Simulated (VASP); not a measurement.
Ag, 2 atoms in the cell. The cell holds a sublattice, 2 atoms: a = 6.118 Å, b = 6.118 Å, c = 7.238 Å, α = 115.00°, β = 115.00°, γ = 90.00°. 

| Property | Result |
| --- | --- |
| Program | VASP 6.6.1 |
| Task | single point |
| Functional | PBE |
| Potentials or basis | VASP PAW PBE potentials, release 64 (Ag) |
| Cutoff | 400 eV |
| k mesh | 6 × 6 × 6 |
| Occupations | gaussian, width 0.1 eV |
| Spin | no spin polarisation |
| Dipole correction | no |
| Further INCAR settings | ALGO = Normal; EDIFF = 1e-06; NBANDS = 18 |

Potentials or basis: VASP PAW PBE potentials, release 64 (Ag).

Command:

```bash
$ cat potpaw_PBE.64/Ag/POTCAR > POTCAR
$ mpirun -np 1 vasp_std > vasp.out
```

Hardware: 1 thread of AMD EPYC 7R43 64-Core Processor (Zen 3) (shared host).

**Question.** Estimate the wall time of this run.

**Answer.** Run time: 38 s on 1 thread of AMD EPYC 7R43 64-Core Processor (Zen 3) (shared host), peak memory 0.23 GiB. Counts: scf iterations 11, k points 30.
